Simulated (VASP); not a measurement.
GaAs:

```
Ga As
1.0
     0.00000    2.79926    2.79926
     2.79926    0.00000    2.79926
     2.79926    2.79926    0.00000
Ga As
1 1
Direct
  0.00000 0.00000 0.00000
  0.25000 0.25000 0.25000
```

Base run:

```yaml
Program: VASP 6.6.1
Functional: PBE
Potentials_or_basis: VASP PAW PBE potentials, release 64 (Ga_d, As)
Cutoff: 500 eV
k_mesh: 6 × 6 × 6
Occupations: tetrahedron
Spin: no spin polarisation
```

Its results: band gap on the k mesh 0.74 eV; pressure 5.8 GPa.

Problem. The run is repeated on the same cell with these changes: occupations from tetrahedron to fermi-dirac, width 0.05 eV; dispersion from none to D4. What comes out?

Solution. Band gap on the k mesh 0.74 eV; pressure 2.7 GPa.

Caveats: semilocal functionals underestimate gaps, and a narrow one can read as zero; the cell stands under pressure (at least some runs).

A k mesh can miss the band edges.

Wall-clock times with 2 atoms in the input: PBE+D4 single point, 10 s; PBE single point, 21 s. They ran on one MPI rank of Intel Xeon 8481C. Launch command: `mpirun -np 1 vasp_std > vasp.out`. This isn't a like-for-like benchmark. The hosts were shared with other jobs, which can slow a run.
